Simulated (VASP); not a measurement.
# Cd16AsS15 (a cell with a defect) in VASP: single point with PBE

Aim: the single point of Cd16AsS15 (a cell with a defect) with PBE.

Everything below comes from runs of VASP 6.6.1. Logs are shortened: lines on timing, memory, paths and dates and some standing lists are left out, and cuts for length are marked.

### 1 The cell of the first run

The cell holds a defect, 32 atoms: a = 8.300 Å, b = 8.300 Å, c = 13.474 Å, α = 90.00°, β = 90.00°, γ = 120.00°.

### 2 Single point, PBE

The input, INCAR:

```
PREC = Accurate ; ENCUT = 520
EDIFF = 1E-6 ; ISMEAR = -1
SIGMA = 0.01 ; LREAL = Auto
LASPH = True ; NELM = 100
ALGO = Normal ; ISIF = 2
LWAVE = False ; LCHARG = False
GGA = PE ; NBANDS = 166
NELECT = 288.0 ; LUSENCCL = False
```

The input, KPOINTS:

```
regular mesh
0
Gamma
  3 3 2
```

The input, POSCAR:

```
Cd16AsS15
1.0
    8.3000000000      0.0000000000      0.0000000000
   -4.1500000000      7.1880108514      0.0000000000
    0.0000000000      0.0000000000     13.4740000000
Cd As S
16 1 15
Direct
    0.1666666667      0.3333333333     -0.0001423267
    0.1666666667      0.3333333333      0.4950463882
    0.1710142460      0.8355071230      0.0018211680
    0.1636512577      0.8318256289      0.4996732637
    0.6644928770      0.3289857540      0.0018211680
    0.6681743711      0.3363487423      0.4996732637
    0.6644928770      0.8355071230      0.0018211680
    0.6681743711      0.8318256289      0.4996732637
    0.3316757239      0.1683242761      0.2504211776
    0.3335445916      0.1664554084      0.7472620248
    0.3316757239      0.6633514478      0.2504211776
    0.3335445916      0.6670891831      0.7472620248
    0.8366485522      0.1683242761      0.2504211776
    0.8329108169      0.1664554084      0.7472620248
    0.8333333333      0.6666666667      0.2436584452
    0.8333333333      0.6666666667      0.7551457849
    0.1666666667      0.3333333333      0.1878036421
    0.1666666667      0.3333333333      0.6854662749
    0.1693240033      0.8346620016      0.1890064103
    0.1629200167      0.8314600084      0.6881627806
    0.6653379984      0.3306759967      0.1890064103
    0.6685399916      0.3370799833      0.6881627806
    0.6653379984      0.8346620016      0.1890064103
    0.6685399916      0.8314600084      0.6881627806
    0.3351407743      0.1648592257      0.4418706399
    0.3345151725      0.1654848275      0.9337534950
    0.3351407743      0.6702815486      0.4418706399
    0.3345151725      0.6690303450      0.9337534950
    0.8297184514      0.1648592257      0.4418706399
    0.8309696550      0.1654848275      0.9337534950
    0.8333333333      0.6666666667      0.4347310262
    0.8333333333      0.6666666667      0.9423778854
```

Potentials or basis: VASP PAW PBE potentials, release 64 (Cd, As, S).

Run with:

```console
$ cat potpaw_PBE.64/Cd/POTCAR potpaw_PBE.64/As/POTCAR potpaw_PBE.64/S/POTCAR > POTCAR
$ mpirun -np 1 vasp_std > vasp.out
```

OUTCAR:

```text
PREC = Accurate
   ENCUT = 520
   EDIFF = 1E-6
   ISMEAR = -1
   LREAL = Auto
   LASPH = True
   NELM = 100
   ISIF = 2
   GGA = PE
   NELECT = 288.0

 ion  position               nearest neighbor table
   1  0.167  0.333  1.000-  17 2.53  26 2.57  28 2.57  30 2.57
   2  0.167  0.333  0.495-  25 2.53  27 2.53  29 2.53  18 2.57
   3  0.171  0.836  0.002-  19 2.52  26 2.54  28 2.54  32 2.56
   4  0.164  0.832  0.500-  25 2.52  27 2.52  31 2.53  20 2.54
   5  0.664  0.329  0.002-  21 2.52  30 2.54  26 2.54  32 2.56
   6  0.668  0.336  0.500-  25 2.52  29 2.52  31 2.53  22 2.54
[... 24 lines left out ...]
  31  0.833  0.667  0.435-   6 2.53   8 2.53   4 2.53  15 2.57
  32  0.833  0.667  0.942-  16 2.52   7 2.56   5 2.56   3 2.56

  LATTYP: Found a hexagonal cell.
 ALAT       =     8.3000000000
 C/A-ratio  =     1.6233734940

  Lattice vectors:

 A1 = (   8.3000000000,   0.0000000000,   0.0000000000)
 A2 = (  -4.1500000000,   7.1880108514,   0.0000000000)
 A3 = (   0.0000000000,   0.0000000000,  13.4740000000)

Analysis of symmetry for initial positions (statically):
=====================================================================
 Subroutine PRICEL returns:
 Original cell was already a primitive cell.

 Routine SETGRP: Setting up the symmetry group for a
 hexagonal supercell.

 Subroutine GETGRP returns: Found  6 space group operations
 (whereof  2 operations were pure point group operations)
 out of a pool of 24 trial point group operations.

The static configuration has the point symmetry C_1h.
 The point group associated with its full space group is C_3v.

Analysis of symmetry for dynamics (positions and initial velocities):
=====================================================================
 Subroutine PRICEL returns:
 Original cell was already a primitive cell.

 Routine SETGRP: Setting up the symmetry group for a
 hexagonal supercell.

 Subroutine GETGRP returns: Found  6 space group operations
 (whereof  2 operations were pure point group operations)
 out of a pool of 24 trial point group operations.

The dynamic configuration has the point symmetry C_1h.
 The point group associated with its full space group is C_3v.

 Subroutine INISYM returns: Found  6 space group operations
 (whereof  2 operations are pure point group operations),
 and found     1 'primitive' translations

----------------------------------------------------------------------------------------

                                     Primitive cell

  volume of cell :     803.8654

  direct lattice vectors                    reciprocal lattice vectors
     8.300000000  0.000000000  0.000000000     0.120481928  0.069560273 -0.000000000
    -4.150000000  7.188010851  0.000000000     0.000000000  0.139120547  0.000000000
     0.000000000  0.000000000 13.474000000     0.000000000 -0.000000000  0.074217011

  length of vectors
     8.300000000  8.300000000 13.474000000     0.139120547  0.139120547  0.074217011

  position of ions in fractional coordinates (direct lattice)
     0.166666667  0.333333333  0.999857673
     0.166666667  0.333333333  0.495046388
     0.171014246  0.835507123  0.001821168
     0.163651258  0.831825629  0.499673264
     0.664492877  0.328985754  0.001821168
     0.668174371  0.336348742  0.499673264
[... 24 lines left out ...]
     0.833333333  0.666666667  0.434731026
     0.833333333  0.666666667  0.942377885

  ion indices of the primitive-cell ions
   primitive index   ion index
                 1           1
                 2           2
                 3           3
                 4           4
                 5           5
                 6           6
[... 24 lines left out ...]
                31          31
                32          32

----------------------------------------------------------------------------------------

 KPOINTS: regular mesh

Automatic generation of k-mesh.
 Grid dimensions read from file:
 generate k-points for:    3    3    2

 Generating k-lattice:

  Cartesian coordinates                     Fractional coordinates (reciprocal lattice)
     0.040160643  0.023186758 -0.000000000     0.333333333  0.000000000  0.000000000
     0.000000000  0.046373516  0.000000000     0.000000000  0.333333333  0.000000000
     0.000000000 -0.000000000  0.037108505     0.000000000  0.000000000  0.500000000

  Length of vectors
     0.046373516  0.046373516  0.037108505

  Shift w.r.t. Gamma in fractional coordinates (k-lattice)
     0.000000000  0.000000000  0.000000000

 Subroutine IBZKPT returns following result:
 ===========================================

 Found      6 irreducible k-points:

 Following reciprocal coordinates:
            Coordinates               Weight
  0.000000  0.000000  0.000000      1.000000
  0.333333  0.000000  0.000000      6.000000
  0.333333  0.333333  0.000000      2.000000
  0.000000  0.000000  0.500000      1.000000
  0.333333  0.000000  0.500000      6.000000
  0.333333  0.333333  0.500000      2.000000
   k-points           NKPTS =      6   k-points in BZ     NKDIM =      6   number of bands    NBANDS=    166
   number of dos      NEDOS =    301   number of ions     NIONS =     32
   total plane-waves  NPLWV = 409600
   dimension x,y,z NGX =    64 NGY =   64 NGZ =  100
   dimension x,y,z NGXF=   128 NGYF=  128 NGZF=  200
   ions per type =              16   1  15
   NGX,Y,Z   is equivalent  to a cutoff of  12.82, 12.82, 12.34 a.u.
   NGXF,Y,Z  is equivalent  to a cutoff of  25.64, 25.64, 24.68 a.u.
 SYSTEM =  unknown system
   PREC   = accura    normal or accurate (medium, high low for compatibility)
   ISTART =      0    job   : 0-new  1-cont  2-samecut
   ICHARG =      2    charge: 1-file 2-atom 10-const
   ISPIN  =      1    spin polarized calculation?
   LNONCOLLINEAR =      F non collinear calculations
   LSORBIT =      F    spin-orbit coupling
   LASPH  =      T    aspherical Exc in radial PAW
   ENCUT  =  520.0 eV  38.22 Ry    6.18 a.u.  15.43 15.43 25.05*2*pi/ulx,y,z
   NELM   =    100;   NELMIN=  2; NELMDL= -5     # of ELM steps
   EDIFF  = 0.1E-05   stopping-criterion for ELM
   LREAL  =      T    real-space projection
   EDIFFG = 0.1E-04   stopping-criterion for IOM
   NSW    =      0    number of steps for IOM
   IBRION =     -1    ionic relax: 0-MD 1-quasi-New 2-CG
   NFREE  =      0    steps in history (QN), initial steepest desc. (CG)
   ISIF   =      2    stress and relaxation
   ISYM   =      2    0-nonsym 1-usesym 2-fastsym
   POTIM  = 0.5000    time-step for ionic-motion
   TEBEG  =    0.0;   TEEND  =   0.0 temperature during run
   PSTRESS=    0.0 pullay stress
   NELECT =     288.0000    total number of electrons
   NUPDOWN=      -1.0000    fix difference up-down
   EMIN   =  10.00;   EMAX   =-10.00  energy-range for DOS
   EFERMI =   0.00;   METHOD = LEGACY
   ISMEAR =    -1;   SIGMA  =   0.01  broadening in eV -4-tet -1-fermi 0-gaus
   EFERMI_NEDOS =   21; number of points for ismear=-14 and -15
   IALGO  =     38    algorithm
   IMIX   =      4    mixing-type and parameters
     AMIX     =   0.40;   BMIX     =  1.00
     AMIX_MAG =   1.60;   BMIX_MAG =  1.00
  volume/ion in A,a.u.               =      25.12       169.52
  Fermi-wavevector in a.u.,A,eV,Ry     =   1.162727  2.197236 18.394190  1.351935
  Thomas-Fermi vector in A             =   2.299285
   LORBIT       =      0    0 simple, 1 ext, 2 COOP (PROOUT), +10 PAW based schemes
   GGA     = PE    functional components
   LHFCALC =     F    Hartree Fock is set to
   AEXX    =    0.0000 exact exchange contribution
   IVDW    =     0    specifies the selected vdW correction
   LEPSILON=     F    determine dielectric tensor
   LRPA    =     F    only Hartree local field effects (RPA)
 non-spin polarized calculation
  energy-cutoff  :      520.00
  volume of cell :      803.87
 maximum number of plane-waves:     21722
 NGX is ok and might be reduce to    64

 number of electron     288.0000000 magnetization

 Free energy of the ion-electron system (eV)
  ---------------------------------------------------
  ext. energy  EPLUGINS =         0.00000000
  ---------------------------------------------------
  free energy    TOTEN  =       -94.61126924 eV

  energy without entropy =      -94.61126924  energy(sigma->0) =      -94.61126924

 E-fermi :   2.2832     XC(G=0):  -9.1407

 val. band max:        2.1082649439   @ k =   0.0000   0.0000   0.0000
 cond. band min:       2.4461792339   @ k =   0.0000   0.0000   0.0000
 fundamental gap:      0.3379142899
 Fermi energy:         2.2832326562

 k-point     1 :       0.0000    0.0000    0.0000
  band No.  band energies     occupation
      1     -11.1654      2.00000
      2     -10.9284      2.00000
      3     -10.8694      2.00000
      4     -10.8017      2.00000
      5     -10.8017      2.00000
      6     -10.7671      2.00000
[... 148 lines left out ...]
    155       4.9490      0.00000
    156       4.9490      0.00000

 k-point     2 :       0.3333    0.0000    0.0000
  band No.  band energies     occupation
      1     -11.0781      2.00000
      2     -10.8925      2.00000
      3     -10.8645      2.00000
      4     -10.8128      2.00000
      5     -10.8031      2.00000
      6     -10.7747      2.00000
[... 148 lines left out ...]
    155       5.3091      0.00000
    156       5.3937      0.00000

 k-point     3 :       0.3333    0.3333    0.0000
  band No.  band energies     occupation
      1     -10.9632      2.00000
      2     -10.9450      2.00000
      3     -10.9076      2.00000
      4     -10.8011      2.00000
      5     -10.7587      2.00000
      6     -10.7520      2.00000
[... 148 lines left out ...]
    155       5.7271      0.00000
    156       5.7601      0.00000

 k-point     4 :       0.0000    0.0000    0.5000
  band No.  band energies     occupation
      1     -11.1513      2.00000
      2     -10.9871      2.00000
      3     -10.8150      2.00000
      4     -10.8005      2.00000
      5     -10.8005      2.00000
      6     -10.7656      2.00000
[... 148 lines left out ...]
    155       4.9839      0.00000
    156       4.9839      0.00000

 k-point     5 :       0.3333    0.0000    0.5000
  band No.  band energies     occupation
      1     -11.0665      2.00000
      2     -10.9134      2.00000
      3     -10.8872      2.00000
      4     -10.8018      2.00000
      5     -10.7764      2.00000
      6     -10.7676      2.00000
[... 148 lines left out ...]
    155       5.3397      0.00000
    156       5.5212      0.00000

 k-point     6 :       0.3333    0.3333    0.5000
  band No.  band energies     occupation
      1     -10.9533      2.00000
      2     -10.9381      2.00000
      3     -10.9045      2.00000
      4     -10.8364      2.00000
      5     -10.7828      2.00000
      6     -10.7489      2.00000
[... 148 lines left out ...]
    155       5.9001      0.00000
    156       5.9361      0.00000
 [bands above 156 left out]

------------------------ aborting loop because EDIFF is reached ----------------------------------------

  FORCE on cell =-STRESS in cart. coord.  units (eV):
  Direction    XX          YY          ZZ          XY          YZ          ZX
  --------------------------------------------------------------------------------------
  -------------------------------------------------------------------------------------
  Total       22.7552643     22.7552643     23.0664217      0.0000000     -0.0000000      0.0000000
  in kB       45.3533225     45.3533225     45.9734876      0.0000000     -0.0000000      0.0000000
  external PRESSURE =      45.5600442 kB  Pullay stress =       0.0000000 kB

 VOLUME and BASIS-vectors are now :
 -----------------------------------------------------------------------------
  energy-cutoff  :      520.00
  volume of cell :      803.87
      direct lattice vectors                 reciprocal lattice vectors
     8.300000000  0.000000000  0.000000000     0.120481928  0.069560273 -0.000000000
    -4.150000000  7.188010851  0.000000000     0.000000000  0.139120547  0.000000000
     0.000000000  0.000000000 13.474000000     0.000000000 -0.000000000  0.074217011

 POSITION                                       TOTAL-FORCE (eV/Angst)
 -----------------------------------------------------------------------------------
      0.00000      2.39600     13.47208         0.000000     -0.000000     -0.002102
      0.00000      2.39600      6.67026         0.000000     -0.000000     -0.002427
     -2.04794      6.00563      0.02454         0.006633      0.003829     -0.010266
     -2.09377      5.97917      6.73260        -0.008580     -0.004953      0.009052
      4.15000      2.36475      0.02454         0.000000     -0.007659     -0.010266
      4.15000      2.41768      6.73260         0.000000      0.009907      0.009052
[... 24 lines left out ...]
      4.15000      4.79201      5.85757         0.000000     -0.000000      0.007755
      4.15000      4.79201     12.69760         0.000000     -0.000000     -0.008585
 -----------------------------------------------------------------------------------
    total drift:                                0.000003     -0.000002     -0.009884

  FREE ENERGIE OF THE ION-ELECTRON SYSTEM (eV)
  ---------------------------------------------------
  free  energy   TOTEN  =       -94.6112692409 eV

  energy  without entropy=      -94.6112692375  energy(sigma->0) =      -94.61126924
```

It took 3.5 min on 1 × NVIDIA H100 80GB with 1 thread of Intel Xeon Platinum 8481C at 2.70GHz (Sapphire Rapids), shared host; peak memory 1.9 GiB.

Results:

| Quantity | Value |
| --- | --- |
| Free energy | -94.6113 eV |
| Largest force | 0.020 eV/Å |

Forces in eV/Å, atoms in the order of the input:
```
Cd   0.000  0.000 -0.002
Cd   0.000  0.000 -0.002
Cd   0.007  0.004 -0.010
Cd  -0.009 -0.005  0.009
Cd   0.000 -0.008 -0.010
Cd   0.000  0.010  0.009
Cd  -0.007  0.004 -0.010
Cd   0.009 -0.005  0.009
Cd  -0.009  0.005  0.014
Cd   0.002 -0.001 -0.010
Cd   0.000 -0.011  0.014
Cd   0.000  0.002 -0.010
Cd   0.009  0.005  0.014
Cd  -0.002 -0.001 -0.010
Cd   0.000  0.000 -0.016
Cd   0.000  0.000  0.020
As   0.000  0.000  0.006
S    0.000  0.000  0.000
S   -0.002 -0.001  0.008
S    0.004  0.002 -0.007
S    0.000  0.002  0.008
S    0.000 -0.004 -0.007
S    0.002 -0.001  0.008
S   -0.004  0.002 -0.007
S    0.005 -0.003 -0.012
S    0.000  0.000  0.006
S    0.000  0.006 -0.012
S    0.000  0.000  0.006
S   -0.005 -0.003 -0.012
S    0.000  0.000  0.006
S    0.000  0.000  0.008
S    0.000  0.000 -0.009
```

Caveat: the cell carries a net charge on a neutralising background, which shifts energy and pressure; the cell is charged against a uniform background, so pressure and absolute levels hang on convention.
